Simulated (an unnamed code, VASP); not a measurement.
# FeO: VASP beside the unnamed code

POSCAR

```
FeO
1.0
    0.0000000000      2.3818830800      2.3818830800
    2.3818830800      0.0000000000      2.3818830800
    2.3818830800      2.3818830800      0.0000000000
Fe O
1 1
Direct
    0.0000000000      0.0000000000      0.0000000000
    0.2500000000      0.2500000000      0.2500000000
```

File INCAR.step1:

```
SYSTEM = FeO
ALGO = Normal ; EDIFF = 1E-5
ENCUT = 600 ; GGA = PE
ISMEAR = -1 ; ISPIN = 2
LASPH = .True. ; LCHARG = .False.
LMAXMIX = 4 ; LORBIT = 11
LREAL = .False. ; LWAVE = .True.
MAGMOM = 3 0 ; NBANDS = 18
NELM = 150 ; PREC = Accurate
SIGMA = 0.05
```

Contents of INCAR.step2:

```
SYSTEM = FeO
AEXX = 0.25 ; ALGO = Normal
EDIFF = 1E-6 ; EDIFFG = -0.01
ENCUT = 600 ; GGA = PS
HFSCREEN = 0.207 ; IBRION = 2
ISIF = 3 ; ISMEAR = -1
ISPIN = 2 ; ISTART = 1
LASPH = .True. ; LCHARG = .False.
LHFCALC = .True. ; LMAXMIX = 4
LORBIT = 11 ; LREAL = .False.
LWAVE = .False. ; MAGMOM = 3 0
NELM = 150 ; NSW = 60
PREC = Accurate ; PRECFOCK = Normal
SIGMA = 0.05
```

Contents of KPOINTS:

```
k-points
0
Gamma
  5 5 5
  0 0 0
```

input

```
crystal:
  lattice:
    - [0.0, 2.38188308, 2.38188308]
    - [2.38188308, 0.0, 2.38188308]
    - [2.38188308, 2.38188308, 0.0]
  atoms:
    - { symbol: Fe, position: [0.0, 0.0, 0.0], spin: 3.0 }
    - { symbol: O, position: [0.25, 0.25, 0.25] }
hamiltonian:
  xc:
    exchange: hjs_pbesol
    correlation: pbesol
    exx: { coeff: 0.25, omega: 0.207 }
  pseudopotentials: { kind: paw }
magnetization:
  spin_polarized: true
kpoints:
  mp_grid: { grid: [5, 5, 5] }
scf:
  occupations: { method: fermi_dirac, width: 0.05 }
output:
  forces: true
  stress: true
  eigenvalues: true
relax:
  f_tol: 0.01
  max_steps: 40
  cell: { stress_tol: 0.05 }
```

Alike in both runs: task relaxation of cell and atoms; functional PBEsol-based screened hybrid with a share of 0.25 of exact exchange and HFSCREEN = 0.207; k mesh 5 × 5 × 5; occupations fermi-dirac, width 0.05 eV; collinear spin.

```csv
,VASP,unnamed code
version,VASP 6.6.1,unnamed code
potentials or method,"VASP PAW PBE potentials, release 64 (Fe, O)",unnamed-code PAW
plane-wave cutoff (eV),600,420
valence electrons in the cell,14,22
```

The unnamed code gave:

| Item | Value |
| --- | --- |
| gap on the k mesh at the Fermi level, each at its own relaxed structure (eV) | none |
| net moment per atom (μB) | 2.01 |
| size of the moment on the site where the two differ most (μB) | 3.52 |
| relaxed volume (Å³/atom) | 11.51 |
| relaxed length of the cell vector where the two differ most in proportion (Å) | 3.193 |

Q: Which values does VASP return?

A: gap on the k mesh at the Fermi level, each at its own relaxed structure (eV): none; net moment per atom (μB): 2.01; size of the moment on the site where the two differ most (μB): 3.75; relaxed volume (Å³/atom): 11.56; relaxed length of the cell vector where the two differ most in proportion (Å): 3.198.

VASP's potentials were made for PBE, not for PBEsol-based screened hybrid. Site moments also hang on the region over which each program counts them. A gap of «none» marks a metal or a gap that the smearing closes. VASP's potentials hold 14 valence electrons a cell and the unnamed code's 22, so a difference there can come from the potentials and not from the codes.

The k mesh is coarse, so the values compare programs but aren't converged. Noted on the unnamed code's run: the magnetic or orbital state may not be the lowest; the plane-wave basis is chosen anew once the cell has moved, so the energies of steps on either side of that aren't comparable.

Run times:

- unnamed code: 188 s of wall time on 1 NVIDIA H100 GPU, with 2 threads of an AMD EPYC 7R13 (Zen 3).

Each time is that of a single run on a shared host, so it is rough. The unnamed code's time covers its whole relaxation, of 8 steps. The unnamed code was a development build.
